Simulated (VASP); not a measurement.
MgSe, 2 atoms in the cell. Symmetry: F-43m, No. 216, cubic system. The conventional cell has a = 5.938 Å, b = 5.938 Å, c = 5.938 Å, α = 90.00°, β = 90.00°, γ = 90.00°. Within 3.4 Å of Mg (site symmetry -43m) lie 4 Se at 2.57 Å. Se (site symmetry -43m) has 4 Mg at 2.57 Å within 3.4 Å. 

```yaml
Program: VASP 6.6.1
Task: single point
Functional: PBE
Potentials_or_basis: VASP PAW PBE potentials, release 64 (Mg, Se)
Cutoff: 600 eV
k_mesh: 8 × 8 × 8
Occupations: gaussian, width 0.02 eV
Spin: no spin polarisation
Dipole_correction: no
Further_INCAR_settings: ALGO = Normal; EDIFF = 1e-06; NBANDS = 11
```

Potentials or basis: VASP PAW PBE potentials, release 64 (Mg, Se).

The run is started by

```bash
$ cat potpaw_PBE.64/Mg/POTCAR potpaw_PBE.64/Se/POTCAR > POTCAR
$ mpirun -np 1 vasp_std > vasp.out
```

Hardware: 1 thread of AMD EPYC 9R45 96-Core Processor (Zen 5), with other jobs on the host.

Q: How long does it take, and how much memory?

A: It took 10 s on 1 thread of AMD EPYC 9R45 96-Core Processor (Zen 5), on a shared host, peak memory 0.18 GiB. Counts: scf iterations 13, k points 29.
